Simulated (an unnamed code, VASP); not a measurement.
# Cu: VASP beside the unnamed code

File INCAR:

```
PREC     = Accurate       # precision mode
ENCUT    = 600            # plane-wave cutoff, eV
EDIFF    = 1E-7           # SCF threshold, eV
ISMEAR   = 0              # smearing method
SIGMA    = 0.1            # smearing width, eV
LREAL    = F              # projectors in reciprocal space
LASPH    = T              # aspherical terms in the spheres
NELM     = 100            # most SCF steps
ALGO     = Normal         # electronic algorithm
ISIF     = 3              # what is computed and relaxed
LWAVE    = F              # write WAVECAR
LCHARG   = F              # write CHGCAR
GGA      = PE             # functional
IBRION   = 2              # ionic algorithm
NSW      = 100            # ionic steps
EDIFFG   = -0.01          # ionic threshold
```

File KPOINTS:

```
regular mesh
0
Gamma
  26 26 26
```

File POSCAR:

```
Cu
1.0
   -1.4412011606      1.4412011606      1.4412011606
    1.4412011606     -1.4412011606      1.4412011606
    1.4412011606      1.4412011606     -1.4412011606
Cu
1
Direct
    0.0000000000      0.0000000000      0.0000000000
```

Input for the unnamed code:

```yaml
crystal:
  lattice:
    - [-1.4412011606, 1.4412011606, 1.4412011606]
    - [1.4412011606, -1.4412011606, 1.4412011606]
    - [1.4412011606, 1.4412011606, -1.4412011606]
  atoms:
    - { symbol: Cu, position: [0.0, 0.0, 0.0] }
basis:
  ecutwfc: 420
kpoints:
  mp_grid: { grid: [26, 26, 26] }
hamiltonian:
  xc: pbe
scf:
  occupations: { method: gaussian, width: 0.1 }
output:
  forces: true
  stress: true
  eigenvalues: true
  write_density: true
  write_potential: true
  elf: true
  volumetric_format: npy
relax:
  adjacent_minimum: "off"
  f_tol: 0.01
  max_steps: 80
  cell: { stress_tol: 0.05 }
```

Alike in both runs: task relaxation of cell and atoms; functional PBE; k mesh 26 × 26 × 26; occupations gaussian, width 0.1 eV; no spin polarisation.

```csv
,VASP,unnamed code
version,VASP 6.6.1,unnamed code
potentials or method,"VASP PAW PBE potentials, release 64 (Cu)","scalar-relativistic, plane waves, PAW"
plane-wave cutoff (eV),600,420
valence electrons in the cell,11,19
```

```tsv
	VASP	unnamed code	unnamed code less VASP
gap on the k mesh at the Fermi level, each at its own relaxed structure (eV)	none	none	-
relaxed volume (Å³/atom)	12.05	12.00	-0.052
relaxed length of the cell vector where the two differ most in proportion (Å)	2.502	2.498	-0.0036
```

A gap of «none» marks a metal or a gap that the smearing closes. VASP's potentials hold 11 valence electrons a cell and the unnamed code's 19, so a difference there can come from the potentials and not from the codes.

Run times:

- unnamed code: 41 s of wall time on 1 thread of an Arm Neoverse N1, started by `dft run input.yaml --threads 1 --pin off --max-ram 2560MiB --backend cpu --events-out ev --progress --plain --runs-dir out`.

Each time is that of a single run on a shared host, so it is rough. The unnamed code's time covers its whole relaxation, of 4 steps. The unnamed code was a development build. These times show the scale of the cost.
